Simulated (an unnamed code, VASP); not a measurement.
**BaTiO3 in VASP and in the unnamed code**

The input INCAR:

```
PREC     = Accurate       # precision mode
ENCUT    = 1000           # plane-wave cutoff, eV
EDIFF    = 1E-8           # SCF threshold, eV
ISMEAR   = -1             # smearing method
SIGMA    = 0.08           # smearing width, eV
LREAL    = False          # projectors in reciprocal space
LASPH    = True           # aspherical terms in the spheres
NELM     = 120            # most SCF steps
ALGO     = Normal         # electronic algorithm
ISIF     = 2              # what is computed and relaxed
LWAVE    = False          # write WAVECAR
LCHARG   = False          # write CHGCAR
GGA      = PS             # functional
LEFG     = True         
NBANDS   = 28             # bands
GGA_COMPAT= False
```

The input KPOINTS:

```
regular mesh
0
Gamma
  7 7 7
```

File POSCAR:

```
BaTiO3
1.0
    3.9457420220      0.0000000000      0.0000000000
    0.0000000000      3.9457420220      0.0000000000
    0.0000000000      0.0000000000      3.9636960459
Ba Ti O
1 1 3
Direct
    0.0000000000      0.0000000000      0.0000000000
    0.5000000000      0.5000000000      0.4820000000
    0.5000000000      0.5000000000      0.0160000000
    0.5000000000      0.0000000000      0.5150000000
    0.0000000000      0.5000000000      0.5150000000
```

Input for the unnamed code:

```yaml
crystal:
  lattice:
    - [3.945742022, 0.0, 0.0]
    - [0.0, 3.945742022, 0.0]
    - [0.0, 0.0, 3.9636960459]
  atoms:
    - { symbol: Ba, position: [0.0, 0.0, 0.0] }
    - { symbol: Ti, position: [0.5, 0.5, 0.482] }
    - { symbol: O, position: [0.5, 0.5, 0.016] }
    - { symbol: O, position: [0.5, 0.0, 0.515] }
    - { symbol: O, position: [0.0, 0.5, 0.515] }
kpoints:
  mp_grid: { grid: [7, 7, 7] }
scf:
  occupations: { method: fermi_dirac, width: 0.08 }
hamiltonian:
  xc: pbesol
  pseudopotentials: { kind: paw }
output:
  forces: true
  stress: true
  eigenvalues: true
  efg: { contact_densities: true }
```

Change from the starting cell: volume scaled by 0.96, PAW files.

Alike in both runs: task electric field gradients; functional PBEsol; k mesh 7 × 7 × 7; occupations fermi-dirac, width 0.08 eV; no spin polarisation.

```csv
,VASP,unnamed code
version,VASP 6.6.1,unnamed code
potentials or method,"VASP PAW PBE potentials, release 64 (Ba_sv, Ti_sv, O_h)","PAW with the unnamed code's default frozen-core files, scalar-relativistic"
plane-wave cutoff (eV),1000,420
valence electrons in the cell,40,40
```

The unnamed code gave:

* rms of the force components (eV/Å): 0.087
* size of Vzz on the site where it differs most (V/Å²): 1.1

**Question.** Which values does VASP return?

**Answer.** rms of the force components (eV/Å): 0.089; size of Vzz on the site where it differs most (V/Å²): 2.2.

VASP's potentials were made for PBE, not for PBEsol. Atom by atom the forces differ by 0.012 eV/Å (rms over components).

Neither program's run includes spin-orbit coupling.

Time and hardware:

|  | VASP | unnamed code |
| --- | --- | --- |
| wall time | not given | 3.3 s |
| run on | 1 core | 2 threads |
| processor | Intel Xeon Platinum 8259CL (Skylake/Cascade Lake) | Intel Xeon 6975P-C (Granite Rapids) |
| launch command | `mpirun -np 1 vasp_std > vasp.out` | `dft run input.yaml --threads 2 --pin off --max-ram 8192MiB --backend cpu --events-out ev --progress --plain --runs-dir out` |

Each time is that of a single run on a host shared with other jobs, which can slow it. A time includes anything else that the run computed. The unnamed code was a development build.
